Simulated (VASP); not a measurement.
# Ta5C (F-43m) in VASP: further runs

Runs on Ta5C. Level: PBE. Tasks: single point.

Everything below comes from runs of VASP 6.6.1. Logs are shortened: lines on timing, memory, paths and dates and some standing lists are left out, and cuts for length are marked.

**1. The cell of the first run**

It takes space group F-43m (No. 216, cubic). The conventional cell has a = 7.391 Å, b = 7.391 Å, c = 7.391 Å, α = 90.00°, β = 90.00°, γ = 90.00°. Ta (site symmetry -43m) has 12 Ta at 3.06 Å and 4 C at 3.20 Å within 4.0 Å. Within 3.4 Å of Ta (site symmetry 3m) lie 9 Ta at 2.60 to 3.06 Å and 3 C at 3.06 Å. Within 4.0 Å of C (site symmetry -43m) lie 16 Ta at 3.06 to 3.20 Å.

The cell was generated, and may not be a known phase.

**2. Single point, PBE**

Input file INCAR:

```
PREC = Accurate
ENCUT = 520
EDIFF = 1E-7
ISMEAR = 0
SIGMA = 0.1
LREAL = False
LASPH = True
NELM = 80
ALGO = Normal
ISIF = 2
LWAVE = False
LCHARG = True
GGA = PE
LELF = True
LVHAR = True
NBANDS = 38
```

Input file KPOINTS:

```
regular mesh
0
Gamma
  4 4 4
```

Input file POSCAR:

```
Ta5C
1.0
    0.0000000000      3.6953342500      3.6953342500
    3.6953342500      0.0000000000      3.6953342500
    3.6953342500      3.6953342500      0.0000000000
Ta C
5 1
Direct
    0.2500000000      0.2500000000      0.2500000000
    0.1261565700      0.6246144800      0.6246144800
    0.6246144800      0.6246144800      0.6246144800
    0.6246144800      0.6246144800      0.1261565700
    0.6246144800      0.1261565700      0.6246144800
    0.0000000000      0.0000000000      0.0000000000
```

Potentials or basis: VASP PAW PBE potentials, release 64 (Ta_pv, C).

The run is started by

```sh
$ cat potpaw_PBE.64/Ta_pv/POTCAR potpaw_PBE.64/C/POTCAR > POTCAR
$ mpirun -np 1 vasp_std > vasp.out
```

OUTCAR:

```text
PREC = Accurate
   ENCUT = 520
   EDIFF = 1E-7
   ISMEAR = 0
   LREAL = False
   LASPH = True
   NELM = 80
   ISIF = 2
   GGA = PE

 ion  position               nearest neighbor table
   1  0.250  0.250  0.250-   2 3.06   5 3.06   2 3.06   4 3.06   4 3.06   5 3.06   3 3.06   3 3.06
                             3 3.06   5 3.06   2 3.06   4 3.06
   2  0.126  0.625  0.625-   3 2.60   4 2.60   5 2.60   5 2.62   4 2.62   3 2.62   1 3.06   1 3.06
                             1 3.06
   3  0.625  0.625  0.625-   2 2.60   4 2.60   5 2.60   2 2.62   5 2.62   4 2.62   1 3.06   1 3.06
                             1 3.06
   4  0.625  0.625  0.126-   2 2.60   3 2.60   5 2.60   5 2.62   2 2.62   3 2.62   1 3.06   1 3.06
                             1 3.06
   5  0.625  0.126  0.625-   2 2.60   3 2.60   4 2.60   2 2.62   4 2.62   3 2.62   1 3.06   1 3.06
                             1 3.06
   6  0.000  0.000  0.000-

  LATTYP: Found a face centered cubic cell.
 ALAT       =     7.3906685000

  Lattice vectors:

 A1 = (   0.0000000000,   3.6953342500,   3.6953342500)
 A2 = (   3.6953342500,   0.0000000000,   3.6953342500)
 A3 = (   3.6953342500,   3.6953342500,   0.0000000000)

Analysis of symmetry for initial positions (statically):
=====================================================================
 Subroutine PRICEL returns:
 Original cell was already a primitive cell.

 Routine SETGRP: Setting up the symmetry group for a
 face centered cubic supercell.

 Subroutine GETGRP returns: Found 24 space group operations
 (whereof 24 operations were pure point group operations)
 out of a pool of 48 trial point group operations.

The static configuration has the point symmetry T_d .

Analysis of symmetry for dynamics (positions and initial velocities):
=====================================================================
 Subroutine PRICEL returns:
 Original cell was already a primitive cell.

 Routine SETGRP: Setting up the symmetry group for a
 face centered cubic supercell.

 Subroutine GETGRP returns: Found 24 space group operations
 (whereof 24 operations were pure point group operations)
 out of a pool of 48 trial point group operations.

The dynamic configuration has the point symmetry T_d .

 Subroutine INISYM returns: Found 24 space group operations
 (whereof 24 operations are pure point group operations),
 and found     1 'primitive' translations

----------------------------------------------------------------------------------------

                                     Primitive cell

  volume of cell :     100.9232

  direct lattice vectors                    reciprocal lattice vectors
     0.000000000  3.695334250  3.695334250    -0.135305758  0.135305758  0.135305758
     3.695334250  0.000000000  3.695334250     0.135305758 -0.135305758  0.135305758
     3.695334250  3.695334250  0.000000000     0.135305758  0.135305758 -0.135305758

  length of vectors
     5.225991814  5.225991814  5.225991814     0.234356447  0.234356447  0.234356447

  position of ions in fractional coordinates (direct lattice)
     0.250000000  0.250000000  0.250000000
     0.126156570  0.624614480  0.624614480
     0.624614480  0.624614480  0.624614480
     0.624614480  0.624614480  0.126156570
     0.624614480  0.126156570  0.624614480
     0.000000000  0.000000000  0.000000000

  ion indices of the primitive-cell ions
   primitive index   ion index
                 1           1
                 2           2
                 3           3
                 4           4
                 5           5
                 6           6

----------------------------------------------------------------------------------------

 KPOINTS: regular mesh

Automatic generation of k-mesh.
 Grid dimensions read from file:
 generate k-points for:    4    4    4

 Generating k-lattice:

  Cartesian coordinates                     Fractional coordinates (reciprocal lattice)
    -0.033826439  0.033826439  0.033826439     0.250000000  0.000000000  0.000000000
     0.033826439 -0.033826439  0.033826439     0.000000000  0.250000000  0.000000000
     0.033826439  0.033826439 -0.033826439     0.000000000  0.000000000  0.250000000

  Length of vectors
     0.058589112  0.058589112  0.058589112

  Shift w.r.t. Gamma in fractional coordinates (k-lattice)
     0.000000000  0.000000000  0.000000000

 Subroutine IBZKPT returns following result:
 ===========================================

 Found      8 irreducible k-points:

 Following reciprocal coordinates:
            Coordinates               Weight
  0.000000  0.000000  0.000000      1.000000
  0.250000  0.000000  0.000000      8.000000
  0.500000  0.000000  0.000000      4.000000
  0.250000  0.250000  0.000000      6.000000
  0.500000  0.250000  0.000000     24.000000
 -0.250000  0.250000  0.000000     12.000000
  0.500000  0.500000  0.000000      3.000000
 -0.250000  0.500000  0.250000      6.000000
   k-points           NKPTS =      8   k-points in BZ     NKDIM =      8   number of bands    NBANDS=     38
   number of dos      NEDOS =    301   number of ions     NIONS =      6
   total plane-waves  NPLWV =  64000
   dimension x,y,z NGX =    40 NGY =   40 NGZ =   40
   dimension x,y,z NGXF=    80 NGYF=   80 NGZF=   80
   ions per type =               5   1
   NGX,Y,Z   is equivalent  to a cutoff of  12.72, 12.72, 12.72 a.u.
   NGXF,Y,Z  is equivalent  to a cutoff of  25.45, 25.45, 25.45 a.u.
 SYSTEM =  unknown system
   PREC   = accura    normal or accurate (medium, high low for compatibility)
   ISTART =      0    job   : 0-new  1-cont  2-samecut
   ICHARG =      2    charge: 1-file 2-atom 10-const
   ISPIN  =      1    spin polarized calculation?
   LNONCOLLINEAR =      F non collinear calculations
   LSORBIT =      F    spin-orbit coupling
   LASPH  =      T    aspherical Exc in radial PAW
   ENCUT  =  520.0 eV  38.22 Ry    6.18 a.u.   9.72  9.72  9.72*2*pi/ulx,y,z
   NELM   =     80;   NELMIN=  2; NELMDL= -5     # of ELM steps
   EDIFF  = 0.1E-06   stopping-criterion for ELM
   LREAL  =      F    real-space projection
   EDIFFG = 0.1E-05   stopping-criterion for IOM
   NSW    =      0    number of steps for IOM
   IBRION =     -1    ionic relax: 0-MD 1-quasi-New 2-CG
   NFREE  =      0    steps in history (QN), initial steepest desc. (CG)
   ISIF   =      2    stress and relaxation
   ISYM   =      2    0-nonsym 1-usesym 2-fastsym
   POTIM  = 0.5000    time-step for ionic-motion
   TEBEG  =    0.0;   TEEND  =   0.0 temperature during run
   PSTRESS=    0.0 pullay stress
   NELECT =      59.0000    total number of electrons
   NUPDOWN=      -1.0000    fix difference up-down
   EMIN   =  10.00;   EMAX   =-10.00  energy-range for DOS
   EFERMI =   0.00;   METHOD = LEGACY
   ISMEAR =     0;   SIGMA  =   0.10  broadening in eV -4-tet -1-fermi 0-gaus
   EFERMI_NEDOS =   21; number of points for ismear=-14 and -15
   IALGO  =     38    algorithm
   IMIX   =      4    mixing-type and parameters
     AMIX     =   0.40;   BMIX     =  1.00
     AMIX_MAG =   1.60;   BMIX_MAG =  1.00
  volume/ion in A,a.u.               =      16.82       113.51
  Fermi-wavevector in a.u.,A,eV,Ry     =   1.368869  2.586787 25.494615  1.873801
  Thomas-Fermi vector in A             =   2.494795
   LORBIT       =      0    0 simple, 1 ext, 2 COOP (PROOUT), +10 PAW based schemes
   GGA     = PE    functional components
   LHFCALC =     F    Hartree Fock is set to
   AEXX    =    0.0000 exact exchange contribution
   IVDW    =     0    specifies the selected vdW correction
   LEPSILON=     F    determine dielectric tensor
   LRPA    =     F    only Hartree local field effects (RPA)
 non-spin polarized calculation
 Gauss-broadening in eV      SIGMA  =   0.10
  energy-cutoff  :      520.00
  volume of cell :      100.92
 maximum number of plane-waves:      2764
 NGX is ok and might be reduce to    40

 number of electron      59.0000006 magnetization

 Free energy of the ion-electron system (eV)
  ---------------------------------------------------
  ext. energy  EPLUGINS =         0.00000000
  ---------------------------------------------------
  free energy    TOTEN  =       -59.11115335 eV

  energy without entropy =      -59.07952727  energy(sigma->0) =      -59.09534031

 E-fermi :   5.4745     XC(G=0): -12.2996

 val. band max:        5.4374205723   @ k =   0.2500   0.2500   0.0000
 cond. band min:       5.5146372592   @ k =   0.5000   0.0000   0.0000
 fundamental gap:      0.0772166869
 Fermi energy:         5.4745145462

 k-point     1 :       0.0000    0.0000    0.0000
  band No.  band energies     occupation
      1     -30.2349      2.00000
      2     -29.1583      2.00000
      3     -29.1583      2.00000
      4     -29.1583      2.00000
      5     -28.6946      2.00000
      6     -28.6946      2.00000
[... 30 lines left out ...]
     37       9.6094      0.00000
     38      10.1279      0.00000

 k-point     2 :       0.2500    0.0000    0.0000
  band No.  band energies     occupation
      1     -30.0228      2.00000
      2     -29.0885      2.00000
      3     -29.0885      2.00000
      4     -29.0593      2.00000
      5     -28.7315      2.00000
      6     -28.7315      2.00000
[... 30 lines left out ...]
     37       9.0374      0.00000
     38       9.4213      0.00000

 k-point     3 :       0.5000    0.0000    0.0000
  band No.  band energies     occupation
      1     -29.7844      2.00000
      2     -29.0467      2.00000
      3     -29.0467      2.00000
      4     -28.8177      2.00000
      5     -28.6793      2.00000
      6     -28.6793      2.00000
[... 30 lines left out ...]
     37       8.1332      0.00000
[... 125 lines left out ...]
 k-point     7 :       0.5000    0.5000    0.0000
  band No.  band energies     occupation
      1     -29.3008      2.00000
      2     -29.2721      2.00000
      3     -28.9096      2.00000
      4     -28.9096      2.00000
      5     -28.8806      2.00000
      6     -28.4617      2.00000
[... 30 lines left out ...]
     37       8.5838      0.00000
     38       8.5838      0.00000

 k-point     8 :      -0.2500    0.5000    0.2500
  band No.  band energies     occupation
      1     -29.2561      2.00000
      2     -29.2444      2.00000
      3     -28.9674      2.00000
      4     -28.8517      2.00000
      5     -28.8424      2.00000
      6     -28.7158      2.00000
[... 30 lines left out ...]
     37       8.1721      0.00000
     38       8.8600      0.00000

------------------------ aborting loop because EDIFF is reached ----------------------------------------

  FORCE on cell =-STRESS in cart. coord.  units (eV):
  Direction    XX          YY          ZZ          XY          YZ          ZX
  --------------------------------------------------------------------------------------
  -------------------------------------------------------------------------------------
  Total       10.6359739     10.6359739     10.6359739      0.0000000      0.0000000      0.0000000
  in kB      168.8482906    168.8482906    168.8482906      0.0000000      0.0000000      0.0000000
  external PRESSURE =     168.8482906 kB  Pullay stress =       0.0000000 kB

 VOLUME and BASIS-vectors are now :
 -----------------------------------------------------------------------------
  energy-cutoff  :      520.00
  volume of cell :      100.92
      direct lattice vectors                 reciprocal lattice vectors
     0.000000000  3.695334250  3.695334250    -0.135305758  0.135305758  0.135305758
     3.695334250  0.000000000  3.695334250     0.135305758 -0.135305758  0.135305758
     3.695334250  3.695334250  0.000000000     0.135305758  0.135305758 -0.135305758

 POSITION                                       TOTAL-FORCE (eV/Angst)
 -----------------------------------------------------------------------------------
      1.84767      1.84767      1.84767        -0.000000     -0.000000     -0.000000
      4.61632      2.77435      2.77435        -0.422168      0.422168      0.422168
      4.61632      4.61632      4.61632        -0.422168     -0.422168     -0.422168
      2.77435      2.77435      4.61632         0.422168      0.422168     -0.422168
      2.77435      4.61632      2.77435         0.422168     -0.422168      0.422168
      0.00000      0.00000      0.00000         0.000000     -0.000000     -0.000000
 -----------------------------------------------------------------------------------
    total drift:                               -0.000021     -0.000021     -0.000021

  FREE ENERGIE OF THE ION-ELECTRON SYSTEM (eV)
  ---------------------------------------------------
  free  energy   TOTEN  =       -59.1111533507 eV

  energy  without entropy=      -59.0795272733  energy(sigma->0) =      -59.09534031
```

Run time: 31 s. Hardware: 1 thread of Intel Xeon 6975P-C (Granite Rapids), shared host; peak memory 0.24 GiB.

What came out:

* Free energy: -59.1112 eV
* Pressure: 16.9 GPa
* Largest force: 0.731 eV/Å
* Band gap on the k mesh: zero (an odd number of electrons rules out a gap without spin polarisation)

Forces on the atoms (eV/Å):
```
Ta   0.000  0.000  0.000
Ta  -0.422  0.422  0.422
Ta  -0.422 -0.422 -0.422
Ta   0.422  0.422 -0.422
Ta   0.422 -0.422  0.422
C    0.000  0.000  0.000
```

Levels at points of the mesh, in eV from the Fermi level:
| k point | band 27 | band 28 | band 29 | band 30 | band 31 | band 32 |
| --- | --- | --- | --- | --- | --- | --- |
| (0.00, 0.00, 0.00) | -0.17 | -0.17 | -0.17 | 0.21 | 0.21 | 2.38 |
| (0.50, 0.00, 0.00) | -0.83 | -0.83 | -0.69 | 0.04 | 0.15 | 0.15 |
| (0.50, 0.50, 0.00) | -0.79 | -0.50 | -0.12 | -0.12 | 0.63 | 0.63 |

Caveat: the k points lie up to 0.37 Å⁻¹ apart, too coarse for converged energies and pressures of a metal; spin-orbit coupling is left out, which moves the levels of the heavy elements.

**3. Single point, PBE**

This run uses another cell than the first one, of 18.50 Å³/atom.

Input file INCAR:

```
SYSTEM = Ta5C
  PREC = Accurate
  ENCUT = 520
  EDIFF = 1E-6
  ISMEAR = 0
  SIGMA = 0.1
  LREAL = .False.
  LASPH = .True.
  NELM = 80
  ALGO = Normal
  ISIF = 2
  LWAVE = .False.
  LCHARG = .False.
  GGA = PE
  NBANDS = 38
```

Input file KPOINTS:

```
regular mesh
0
Gamma
  4 4 4
  0 0 0
```

Input file POSCAR:

```
Ta5C
1.0
    0.0000000000      3.8143850395      3.8143850395
    3.8143850395      0.0000000000      3.8143850395
    3.8143850395      3.8143850395      0.0000000000
Ta C
5 1
Direct
    0.2500000000      0.2500000000      0.2500000000
    0.1302310305      0.6232563232      0.6232563232
    0.6232563232      0.6232563232      0.6232563232
    0.6232563232      0.6232563232      0.1302310305
    0.6232563232      0.1302310305      0.6232563232
    0.0000000000      0.0000000000      0.0000000000
```

Potentials or basis: VASP PAW PBE potentials, release 64 (Ta_pv, C).

The run is started by

```sh
$ cat potpaw_PBE.64/Ta_pv/POTCAR potpaw_PBE.64/C/POTCAR > POTCAR
$ mpirun -np 1 vasp_std > vasp.out
```

Wall time 32 s (1 thread of Intel Xeon 6975P-C (Granite Rapids), shared host); peak memory 0.24 GiB.

It converged, with:

```
Free energy            : -59.6393 eV
Pressure               : 0.3 GPa
Largest force          : 0.010 eV/Å
Band gap on the k mesh : zero (an odd number of electrons rules out a gap without spin polarisation)
```

Forces on the atoms (eV/Å):
```
Ta   0.000  0.000  0.000
Ta   0.006 -0.006 -0.006
Ta   0.006  0.006  0.006
Ta  -0.006 -0.006  0.006
Ta  -0.006  0.006 -0.006
C    0.000  0.000  0.000
```

Levels at points of the mesh, in eV from the Fermi level:
```tsv
k point	band 26	band 27	band 28	band 29	band 30	band 31	band 32	band 33
(0.00, 0.00, 0.00)	-1.71	-0.28	-0.28	-0.28	0.19	0.19	2.18	2.18
(0.50, 0.00, 0.00)	-1.28	-0.72	-0.72	-0.69	-0.06	0.18	0.18	1.11
(0.50, 0.50, 0.00)	-1.06	-0.79	-0.54	0.04	0.04	0.62	0.62	0.71
```

Caveat: spin-orbit coupling is left out, which moves the levels of the heavy elements.

The gap in the log of VASP goes by the Fermi energy; the results here count the filled bands.